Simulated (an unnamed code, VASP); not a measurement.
**One calculation of Sr3Hf2O7, two programs**

```
CELL_PARAMETERS angstrom
4.10633 0.00000 0.00000
0.00000 4.10633 0.00000
0.00000 0.00000 22.21267
ATOMIC_POSITIONS crystal
Sr 0.00000 0.00000 0.32739
Sr 0.00000 0.00000 0.50000
Sr 0.00000 0.00000 0.67261
O 0.50000 0.50000 0.31450
O 0.00000 0.50000 0.40755
O 0.50000 0.00000 0.40755
O 0.50000 0.50000 0.50000
O 0.00000 0.50000 0.59245
O 0.50000 0.00000 0.59245
O 0.50000 0.50000 0.68550
Hf 0.50000 0.50000 0.40553
Hf 0.50000 0.50000 0.59447
```

Alike in both runs: functional PBEsol; k mesh 6 × 6 × 1; occupations gaussian, width 0.03 eV; no spin polarisation.

The unnamed code relaxed the structure, and its values are those at the end. VASP's run is a single point on that final structure, the one shown.

```csv
,VASP,unnamed code
version,VASP 6.6.1,unnamed code
potentials or method,"VASP PAW PBE potentials, release 64 (Sr_sv, O, Hf_pv)","scalar-relativistic, plane waves, PAW"
plane-wave cutoff (eV),520,600
valence electrons in the cell,92,124
```

The unnamed code gave:

| Property | Result |
| --- | --- |
| gap on the k mesh at the Fermi level (eV) | 3.27 |
| least direct gap on the mesh (eV) | 3.36 |
| rms of the force components (eV/Å) | 0.002 |

Question: Estimate VASP's values.

Answer: gap on the k mesh at the Fermi level (eV): 3.32; least direct gap on the mesh (eV): 3.42; rms of the force components (eV/Å): 0.032.

VASP's potentials were made for PBE, not for PBEsol, and the unnamed code warns of the same on its side. VASP's potentials hold 92 valence electrons a cell and the unnamed code's 124, so a difference there can come from the potentials and not from the codes.

Spin-orbit coupling is off throughout.

Time and hardware:

|  | unnamed code | VASP |
| --- | --- | --- |
| wall time | 30 s | not given |
| run on | 2 threads | 1 core |
| processor | AMD EPYC 7R13 (Zen 3) | virtual AMD Turin |
| GPUs | 1 NVIDIA H100 GPU | none |
| launch command | not recorded | `mpirun -np 1 vasp_std > vasp.out` |

Each run was timed once on a shared host, so it is rough. The unnamed code's time covers its whole relaxation, of 7 steps. The unnamed code was a development build. These times show the scale of the cost.
